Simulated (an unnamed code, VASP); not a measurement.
**Two plane-wave programs on Co**

```
CELL_PARAMETERS angstrom
2.50540 0.00000 0.00000
-1.25270 2.16974 0.00000
0.00000 0.00000 4.08930
ATOMIC_POSITIONS crystal
Co 0.33333 0.66667 0.25000
Co 0.66667 0.33333 0.75000
```

Alike in both runs: task single point; functional PBE; k mesh 13 × 13 × 7; occupations fermi-dirac, width 0.05 eV; collinear spin.

```csv
,VASP,unnamed code
version,VASP 6.6.1,unnamed code
potentials or method,"VASP PAW PBE potentials, release 64 (Co)","PAW, plane waves, scalar-relativistic"
plane-wave cutoff (eV),520,420
valence electrons in the cell,18,34
```

```tsv
	VASP	unnamed code	unnamed code less VASP
pressure (GPa)	-5.4	-4.8	+0.60
traceless stress, the component that is largest in VASP (GPa)	-1.64	-1.59	+0.049
net moment per atom (μB)	1.62	1.62	+0.005
size of the moment on the site where the two differ most (μB)	1.64	1.70	+0.060
```

Site moments also hang on the region over which each program counts them. VASP's potentials hold 18 valence electrons a cell and the unnamed code's 34, so a difference there can come from the potentials and not from the codes.
